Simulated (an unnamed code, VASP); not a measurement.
One calculation of Na, two programs

```xyz
4
Lattice="5.9078 0.0000 -1.2655 0.0000 4.0504 0.0000 -3.8585 0.0000 6.9617" Properties=species:S:1:pos:R:3 pbc="T T T"
Na   -2.3987    0.0833    6.6019
Na    4.4480    2.1085   -0.9056
Na   -0.4362    0.0988    3.2108
Na    2.4856    2.1240    2.4855
```

Alike in both runs: functional PBE; k mesh 4 × 4 × 4; occupations gaussian, width 0.1 eV; no spin polarisation.

The unnamed code relaxed the structure, and its values are those at the end. VASP's run is a single point on that final structure, the one shown.

|  | VASP | unnamed code |
| --- | --- | --- |
| version | VASP 6.6.1 | unnamed code |
| potentials or method | VASP PAW PBE potentials, release 64 (Na_pv) | scalar-relativistic, plane waves, PAW |
| plane-wave cutoff (eV) | 520 | 420 |
| valence electrons in the cell | 28 | 36 |

```csv
,VASP,unnamed code,unnamed code less VASP
gap on the k mesh at the Fermi level (eV),none,none,-
pressure (GPa),0.1,0.1,+0.01
rms of the force components (eV/Å),0.003,0.003,-0.0002
```

A gap of «none» marks a metal or a gap that the smearing closes. VASP's potentials hold 28 valence electrons a cell and the unnamed code's 36, so a difference there can come from the potentials and not from the codes.

The k mesh is coarse, so the values compare programs but aren't converged.
